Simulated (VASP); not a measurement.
# InRu3 (R-3c) in VASP: notebook

The runs below take InRu3 through single point, relaxation of cell and atoms, with PBE.

All numbers are computed with VASP 6.6.1; they aren't measurements. Logs are shortened: lines on timing, memory, paths and dates and some standing lists are left out, and cuts for length are marked.

### Step 1. The cell of the first run

It takes space group R-3c (No. 167, trigonal). Conventional cell: a = 7.462 Å, b = 7.462 Å, c = 7.913 Å, α = 90.00°, β = 90.00°, γ = 120.00°. In (site symmetry -3) has 12 Ru at 2.72 to 2.96 Å within 3.6 Å. Within 3.4 Å of Ru (site symmetry 2) lie 8 Ru at 2.61 to 2.95 Å and 4 In at 2.72 to 2.96 Å.

The cell was generated, and may not be a known phase.

### Step 2. Single point, PBE

Input file INCAR:

```
SYSTEM = InRu3
PREC = Accurate
ENCUT = 520
EDIFF = 1E-7
ISMEAR = 0
SIGMA = 0.1
LREAL = .FALSE.
LASPH = .TRUE.
NELM = 80
ALGO = Fast
ISIF = 2
LWAVE = .FALSE.
LCHARG = .FALSE.
GGA = PE
NBANDS = 65
```

Input file KPOINTS:

```
regular mesh
0
G
  6 6 6
  0 0 0
```

Input file POSCAR:

```
InRu3
1.0
    3.7312141750      2.1542175084      2.6376552154
   -3.7312141750      2.1542175084      2.6376552154
    0.0000000000     -4.3084350167      2.6376552154
In Ru
2 6
Direct
    0.0000000000      0.0000000000      0.0000000000
    0.5000000000      0.5000000000      0.5000000000
    0.5447252762      0.9552747238      0.2500000000
    0.2500000000      0.5447252762      0.9552747238
    0.9552747238      0.2500000000      0.5447252762
    0.4552747238      0.0447252762      0.7500000000
    0.7500000000      0.4552747238      0.0447252762
    0.0447252762      0.7500000000      0.4552747238
```

Potentials or basis: VASP PAW PBE potentials, release 64 (In_d, Ru_pv).

Started as:

```sh
> cat potpaw_PBE.64/In_d/POTCAR potpaw_PBE.64/Ru_pv/POTCAR > POTCAR
> mpirun -np 1 vasp_std > vasp.out
```

OUTCAR:

```text
SYSTEM = InRu3
   PREC = Accurate
   ENCUT = 520
   EDIFF = 1E-7
   ISMEAR = 0
   LREAL = .FALSE.
   LASPH = .TRUE.
   NELM = 80
   ISIF = 2
   GGA = PE

 ion  position               nearest neighbor table
   1  0.000  0.000  0.000-   4 2.72   7 2.72   5 2.72   8 2.72   3 2.72   6 2.72   5 2.96   8 2.96
                             3 2.96   6 2.96   7 2.96   4 2.96   2 3.96   2 3.96
   2  0.500  0.500  0.500-   5 2.72   8 2.72   7 2.72   4 2.72   3 2.72   6 2.72   7 2.96   4 2.96
                             6 2.96   3 2.96   8 2.96   5 2.96   1 3.96   1 3.96
   3  0.545  0.955  0.250-   6 2.61   6 2.61   4 2.68   5 2.68   1 2.72   2 2.72   8 2.95   7 2.95
                             7 2.95   8 2.95   1 2.96   2 2.96
   4  0.250  0.545  0.955-   7 2.61   7 2.61   5 2.68   3 2.68   1 2.72   2 2.72   6 2.95   8 2.95
                             8 2.95   6 2.95   2 2.96   1 2.96
   5  0.955  0.250  0.545-   8 2.61   8 2.61   4 2.68   3 2.68   2 2.72   1 2.72   6 2.95   7 2.95
                             7 2.95   6 2.95   1 2.96   2 2.96
   6  0.455  0.045  0.750-   3 2.61   3 2.61   8 2.68   7 2.68   1 2.72   2 2.72   4 2.95   5 2.95
                             4 2.95   5 2.95   1 2.96   2 2.96
   7  0.750  0.455  0.045-   4 2.61   4 2.61   8 2.68   6 2.68   1 2.72   2 2.72   3 2.95   5 2.95
                             5 2.95   3 2.95   2 2.96   1 2.96
   8  0.045  0.750  0.455-   5 2.61   5 2.61   7 2.68   6 2.68   2 2.72   1 2.72   3 2.95   4 2.95
                             4 2.95   3 2.95   1 2.96   2 2.96

  LATTYP: Found a trigonal (rhomboedric) cell.
 ALAT       =     5.0517162755
 COS(alpha) =    -0.0910695896

  Lattice vectors:

 A1 = (   3.7312141750,   2.1542175084,   2.6376552154)
 A2 = (  -3.7312141750,   2.1542175084,   2.6376552154)
 A3 = (   0.0000000000,  -4.3084350167,   2.6376552154)

Analysis of symmetry for initial positions (statically):
=====================================================================
 Subroutine PRICEL returns:
 Original cell was already a primitive cell.

 Routine SETGRP: Setting up the symmetry group for a
 trigonal (rhombohedral) supercell.

 Subroutine GETGRP returns: Found 12 space group operations
 (whereof  6 operations were pure point group operations)
 out of a pool of 12 trial point group operations.

The static configuration has the point symmetry S_6 .
 The point group associated with its full space group is D_3d.

Analysis of symmetry for dynamics (positions and initial velocities):
=====================================================================
 Subroutine PRICEL returns:
 Original cell was already a primitive cell.

 Routine SETGRP: Setting up the symmetry group for a
 trigonal (rhombohedral) supercell.

 Subroutine GETGRP returns: Found 12 space group operations
 (whereof  6 operations were pure point group operations)
 out of a pool of 12 trial point group operations.

The dynamic configuration has the point symmetry S_6 .
 The point group associated with its full space group is D_3d.

 Subroutine INISYM returns: Found 12 space group operations
 (whereof  6 operations are pure point group operations),
 and found     1 'primitive' translations

----------------------------------------------------------------------------------------

                                     Primitive cell

  volume of cell :     127.2064

  direct lattice vectors                    reciprocal lattice vectors
     3.731214175  2.154217508  2.637655215     0.134004637  0.077367613  0.126374869
    -3.731214175  2.154217508  2.637655215    -0.134004637  0.077367613  0.126374869
     0.000000000 -4.308435017  2.637655215     0.000000000 -0.154735226  0.126374869

  length of vectors
     5.051716276  5.051716276  5.051716276     0.199783878  0.199783878  0.199783878

  position of ions in fractional coordinates (direct lattice)
     0.000000000  0.000000000  0.000000000
     0.500000000  0.500000000  0.500000000
     0.544725276  0.955274724  0.250000000
     0.250000000  0.544725276  0.955274724
     0.955274724  0.250000000  0.544725276
     0.455274724  0.044725276  0.750000000
     0.750000000  0.455274724  0.044725276
     0.044725276  0.750000000  0.455274724

  ion indices of the primitive-cell ions
   primitive index   ion index
                 1           1
                 2           2
                 3           3
                 4           4
                 5           5
                 6           6
                 7           7
                 8           8

----------------------------------------------------------------------------------------

 KPOINTS: regular mesh

Automatic generation of k-mesh.
 Grid dimensions read from file:
 generate k-points for:    6    6    6

 Generating k-lattice:

  Cartesian coordinates                     Fractional coordinates (reciprocal lattice)
     0.022334106  0.012894602  0.021062478     0.166666667 -0.000000000  0.000000000
    -0.022334106  0.012894602  0.021062478    -0.000000000  0.166666667  0.000000000
     0.000000000 -0.025789204  0.021062478     0.000000000  0.000000000  0.166666667

  Length of vectors
     0.033297313  0.033297313  0.033297313

  Shift w.r.t. Gamma in fractional coordinates (k-lattice)
     0.000000000  0.000000000  0.000000000

 Subroutine IBZKPT returns following result:
 ===========================================

 Found     32 irreducible k-points:

 Following reciprocal coordinates:
            Coordinates               Weight
  0.000000  0.000000  0.000000      1.000000
  0.166667 -0.000000  0.000000      6.000000
  0.333333  0.000000  0.000000      6.000000
  0.500000  0.000000  0.000000      3.000000
  0.166667  0.166667  0.000000      6.000000
  0.333333  0.166667  0.000000     12.000000
[... 16 lines left out ...]
  0.500000  0.500000  0.166667      6.000000
 -0.333333  0.500000  0.166667     12.000000
 [... further k-points ...]
   k-points           NKPTS =     32   k-points in BZ     NKDIM =     32   number of bands    NBANDS=     65
   number of dos      NEDOS =    301   number of ions     NIONS =      8
   total plane-waves  NPLWV =  64000
   dimension x,y,z NGX =    40 NGY =   40 NGZ =   40
   dimension x,y,z NGXF=    80 NGYF=   80 NGZF=   80
   ions per type =               2   6
   NGX,Y,Z   is equivalent  to a cutoff of  13.16, 13.16, 13.16 a.u.
   NGXF,Y,Z  is equivalent  to a cutoff of  26.33, 26.33, 26.33 a.u.
 SYSTEM =  InRu3
   PREC   = accura    normal or accurate (medium, high low for compatibility)
   ISTART =      0    job   : 0-new  1-cont  2-samecut
   ICHARG =      2    charge: 1-file 2-atom 10-const
   ISPIN  =      1    spin polarized calculation?
   LNONCOLLINEAR =      F non collinear calculations
   LSORBIT =      F    spin-orbit coupling
   LASPH  =      T    aspherical Exc in radial PAW
   ENCUT  =  520.0 eV  38.22 Ry    6.18 a.u.   9.39  9.39  9.39*2*pi/ulx,y,z
   NELM   =     80;   NELMIN=  2; NELMDL= -5     # of ELM steps
   EDIFF  = 0.1E-06   stopping-criterion for ELM
   LREAL  =      F    real-space projection
   EDIFFG = 0.1E-05   stopping-criterion for IOM
   NSW    =      0    number of steps for IOM
   IBRION =     -1    ionic relax: 0-MD 1-quasi-New 2-CG
   NFREE  =      0    steps in history (QN), initial steepest desc. (CG)
   ISIF   =      2    stress and relaxation
   ISYM   =      2    0-nonsym 1-usesym 2-fastsym
   POTIM  = 0.5000    time-step for ionic-motion
   TEBEG  =    0.0;   TEEND  =   0.0 temperature during run
   PSTRESS=    0.0 pullay stress
   NELECT =     110.0000    total number of electrons
   NUPDOWN=      -1.0000    fix difference up-down
   EMIN   =  10.00;   EMAX   =-10.00  energy-range for DOS
   EFERMI =   0.00;   METHOD = LEGACY
   ISMEAR =     0;   SIGMA  =   0.10  broadening in eV -4-tet -1-fermi 0-gaus
   EFERMI_NEDOS =   21; number of points for ismear=-14 and -15
   IALGO  =     68    algorithm
   IMIX   =      4    mixing-type and parameters
     AMIX     =   0.40;   BMIX     =  1.00
     AMIX_MAG =   1.60;   BMIX_MAG =  1.00
  volume/ion in A,a.u.               =      15.90       107.30
  Fermi-wavevector in a.u.,A,eV,Ry     =   1.559682  2.947372 33.097640  2.432608
  Thomas-Fermi vector in A             =   2.663005
   LORBIT       =      0    0 simple, 1 ext, 2 COOP (PROOUT), +10 PAW based schemes
   GGA     = PE    functional components
   LHFCALC =     F    Hartree Fock is set to
   AEXX    =    0.0000 exact exchange contribution
   IVDW    =     0    specifies the selected vdW correction
   LEPSILON=     F    determine dielectric tensor
   LRPA    =     F    only Hartree local field effects (RPA)
 non-spin polarized calculation
 RMM-DIIS sequential band-by-band and
 Gauss-broadening in eV      SIGMA  =   0.10
  energy-cutoff  :      520.00
  volume of cell :      127.21
 maximum number of plane-waves:      3459
 NGX is ok and might be reduce to    40

 number of electron     110.0000036 magnetization

 Free energy of the ion-electron system (eV)
  ---------------------------------------------------
  ext. energy  EPLUGINS =         0.00000000
  ---------------------------------------------------
  free energy    TOTEN  =       -57.29662234 eV

  energy without entropy =      -57.22867302  energy(sigma->0) =      -57.26264768

 E-fermi :  11.2669     XC(G=0): -13.0086

 val. band max:       11.2614048325   @ k =   0.5000   0.5000   0.3333
 cond. band min:      11.2759721085   @ k =  -0.3333   0.1667  -0.0000
 fundamental gap:      0.0145672761
 Fermi energy:        11.2668634426

 k-point     1 :       0.0000    0.0000    0.0000
  band No.  band energies     occupation
      1     -31.9328      2.00000
      2     -31.9328      2.00000
      3     -31.7974      2.00000
      4     -31.6653      2.00000
      5     -31.6653      2.00000
      6     -31.5031      2.00000
[... 57 lines left out ...]
     64      13.7920      0.00000
     65      14.1889      0.00000

 k-point     2 :       0.1667   -0.0000    0.0000
  band No.  band energies     occupation
      1     -31.9327      2.00000
      2     -31.9200      2.00000
      3     -31.7896      2.00000
      4     -31.6739      2.00000
      5     -31.6604      2.00000
      6     -31.4850      2.00000
[... 1553 lines left out ...]
     64      13.9615      0.00000
     65      14.3438      0.00000

 [... further k-points ...]

------------------------ aborting loop because EDIFF is reached ----------------------------------------

  FORCE on cell =-STRESS in cart. coord.  units (eV):
  Direction    XX          YY          ZZ          XY          YZ          ZX
  --------------------------------------------------------------------------------------
  -------------------------------------------------------------------------------------
  Total        0.0388404      0.0388404     -0.0133888      0.0000000     -0.0000000      0.0000000
  in kB        0.4891984      0.4891984     -0.1686335      0.0000000     -0.0000000      0.0000000
  external PRESSURE =       0.2699211 kB  Pullay stress =       0.0000000 kB

 VOLUME and BASIS-vectors are now :
 -----------------------------------------------------------------------------
  energy-cutoff  :      520.00
  volume of cell :      127.21
      direct lattice vectors                 reciprocal lattice vectors
     3.731214175  2.154217508  2.637655215     0.134004637  0.077367613  0.126374869
    -3.731214175  2.154217508  2.637655215    -0.134004637  0.077367613  0.126374869
     0.000000000 -4.308435017  2.637655215     0.000000000 -0.154735226  0.126374869

 POSITION                                       TOTAL-FORCE (eV/Angst)
 -----------------------------------------------------------------------------------
      0.00000      0.00000      0.00000        -0.000000     -0.000000     -0.000000
      0.00000      0.00000      3.95648        -0.000000      0.000000     -0.000000
     -1.53185      2.15422      4.61590        -0.002262     -0.000000     -0.000000
     -1.09968     -2.40373      4.61590         0.001131     -0.001959     -0.000000
      2.63153      0.24951      4.61590         0.001131      0.001959     -0.000000
      1.53185     -2.15422      3.29707         0.002262      0.000000      0.000000
      1.09968      2.40373      3.29707        -0.001131      0.001959     -0.000000
     -2.63153     -0.24951      3.29707        -0.001131     -0.001959     -0.000000
 -----------------------------------------------------------------------------------
    total drift:                               -0.000000     -0.000000      0.000000

  FREE ENERGIE OF THE ION-ELECTRON SYSTEM (eV)
  ---------------------------------------------------
  free  energy   TOTEN  =       -57.2966223398 eV

  energy  without entropy=      -57.2286730153  energy(sigma->0) =      -57.26264768
```

Wall time 5 min (1 thread of Oxide Virtual Turin-like, shared host); peak memory 0.33 GiB.

Results:

| Item | Value |
| --- | --- |
| Free energy | -57.2966 eV |
| Pressure | 0.0 GPa |
| Band gap on the k mesh | zero (bands 55 and 56 overlap by 0.23 eV) |

Forces on the atoms (eV/Å):
```
In   0.000  0.000  0.000
In   0.000  0.000  0.000
Ru  -0.002  0.000  0.000
Ru   0.001 -0.002  0.000
Ru   0.001  0.002  0.000
Ru   0.002  0.000  0.000
Ru  -0.001  0.002  0.000
Ru  -0.001 -0.002  0.000
```

Levels at points of the mesh, in eV from the Fermi level:
| k point | band 51 | band 52 | band 53 | band 54 | band 55 | band 56 | band 57 | band 58 | band 59 | band 60 |
| --- | --- | --- | --- | --- | --- | --- | --- | --- | --- | --- |
| (0.00, 0.00, 0.00) | -0.63 | -0.63 | -0.33 | -0.33 | -0.22 | 0.31 | 0.31 | 0.32 | 0.32 | 1.67 |
| (0.50, 0.00, 0.00) | -0.91 | -0.91 | -0.56 | -0.56 | 0.08 | 0.08 | 0.27 | 0.27 | 0.95 | 0.95 |
| (0.50, 0.50, 0.00) | -1.04 | -0.54 | -0.46 | -0.30 | -0.01 | -0.01 | 0.19 | 0.28 | 0.48 | 0.55 |
| (0.50, 0.50, 0.50) | -1.33 | -1.33 | -0.05 | -0.05 | -0.05 | -0.05 | 0.09 | 0.09 | 0.69 | 0.69 |

Caveat: spin-orbit coupling is left out, which moves the levels of the heavy elements.

### Step 3. Relaxation of cell and atoms, PBE

This run uses another cell than the first one, of 19.66 Å³/atom.

Input file INCAR:

```
SYSTEM = InRu3
ALGO = Normal
EDIFF = 1E-6
EDIFFG = -0.04
ENCUT = 600
GGA = PE
IBRION = 2
ISIF = 3
ISMEAR = 0
LASPH = .True.
LCHARG = .False.
LREAL = .False.
LWAVE = .False.
NELM = 80
NSW = 90
PREC = Accurate
SIGMA = 0.1
```

Input file KPOINTS:

```
k-points
0
Gamma
  3 3 3
  0 0 0
```

Input file POSCAR:

```
InRu3
1.0
    3.3352251000      1.9255931100      4.0816825200
   -3.3352251000      1.9255931100      4.0816825200
    0.0000000000     -3.8511862200      4.0816825200
In Ru
2 6
Direct
    0.0000000000      0.0000000000      0.0000000000
    0.5000000000      0.5000000000      0.5000000000
    0.6515759800      0.8484240200      0.2500000000
    0.2500000000      0.6515759800      0.8484240200
    0.8484240200      0.2500000000      0.6515759800
    0.3484240200      0.1515759800      0.7500000000
    0.7500000000      0.3484240200      0.1515759800
    0.1515759800      0.7500000000      0.3484240200
```

Potentials or basis: VASP PAW PBE potentials, release 64 (In_d, Ru_pv).

Started as:

```sh
> cat potpaw_PBE.64/In_d/POTCAR potpaw_PBE.64/Ru_pv/POTCAR > POTCAR
> mpirun -np 1 vasp_std > vasp.out
```

Run time: 30 min. Hardware: 1 thread of Oxide Virtual Turin-like, shared host; peak memory 0.34 GiB.

It converged, with:

```
Free energy                           : -57.3494 eV
Relaxed volume                        : 15.86 Å³/atom
Relaxed cell                          : a = 5.045 Å, b = 5.045 Å, c = 5.045 Å, α = 94.97°, β = 94.97°, γ = 94.97°
Space group after relaxing (to 0.1 Å) : R-3c (No. 167)
Pressure after relaxing               : 0.2 GPa
Largest force after relaxing          : 0.039 eV/Å
```

Forces in eV/Å, atoms in the order of the input:
```
In   0.000  0.000  0.000
In   0.000  0.000  0.000
Ru   0.039  0.000  0.000
Ru  -0.020  0.034  0.000
Ru  -0.020 -0.034  0.000
Ru  -0.039  0.000  0.000
Ru   0.020 -0.034  0.000
Ru   0.020  0.034  0.000
```

Stress tensor (GPa, compression positive):
```
0.13 0.00 0.00
0.00 0.13 0.00
0.00 0.00 0.24
```

Final structure:
```yaml
crystal:
  lattice:
    - [3.71839, 2.14681, 2.64855]
    - [-3.71839, 2.14681, 2.64855]
    - [0.00000, -4.29363, 2.64855]
  atoms:
    - { symbol: In, position: [0.00000, 0.00000, 0.00000] }
    - { symbol: In, position: [0.50000, 0.50000, 0.50000] }
    - { symbol: Ru, position: [0.54158, 0.95842, 0.25000] }
    - { symbol: Ru, position: [0.25000, 0.54158, 0.95842] }
    - { symbol: Ru, position: [0.95842, 0.25000, 0.54158] }
    - { symbol: Ru, position: [0.45842, 0.04158, 0.75000] }
    - { symbol: Ru, position: [0.75000, 0.45842, 0.04158] }
    - { symbol: Ru, position: [0.04158, 0.75000, 0.45842] }
```

Levels at points of the mesh, in eV from the Fermi level:
```tsv
k point	band 52	band 53	band 54	band 55	band 56	band 57	band 58	band 59
(0.00, 0.00, 0.00)	-0.46	-0.27	-0.27	-0.15	0.30	0.30	0.40	0.40
```

Caveat: the k points lie up to 0.42 Å⁻¹ apart in the final cell; the volume moved by over 15 % at a fixed basis, so the end points are rough; spin-orbit coupling is left out, which moves the levels of the heavy elements.
